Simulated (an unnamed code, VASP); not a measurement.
# Si3Cl: VASP beside the unnamed code

```xyz
4
Lattice="0.0000 3.2076 3.2076 3.2076 0.0000 3.2076 3.2076 3.2076 0.0000" Properties=species:S:1:pos:R:3 pbc="T T T"
Si    3.2076    3.2076    3.2076
Si    1.6038    1.6038    1.6038
Si    4.8113    4.8113    4.8113
Cl    0.0000    0.0000    0.0000
```

Alike in both runs: functional PBE; k mesh 6 × 6 × 6; occupations gaussian, width 0.1 eV; no spin polarisation.

The unnamed code relaxed the structure, and its values are those at the end. VASP's run is a single point on that final structure, the one shown.

```csv
,VASP,unnamed code
version,VASP 6.6.1,unnamed code
potentials or method,"VASP PAW PBE potentials, release 64 (Si, Cl)","scalar-relativistic, plane waves, PAW"
plane-wave cutoff (eV),500,420
valence electrons in the cell,19,19
```

```tsv
	VASP	unnamed code	unnamed code less VASP
gap on the k mesh at the Fermi level (eV)	none	none	-
pressure (GPa)	0.2	0.2	+0.04
```

A gap of «none» marks a metal or a gap that the smearing closes.

How long it took:

- unnamed code: 1.8 s of wall time on 1 thread of an Intel Xeon 6975P-C (Granite Rapids), started by `dft run input.yaml --threads 1 --pin off --max-ram 2560MiB --backend cpu --events-out ev --progress --plain --runs-dir out`.

Each time is that of a single run on a host shared with other jobs, which can slow it. The unnamed code's time covers its whole relaxation, of 3 steps. The unnamed code was a development build.
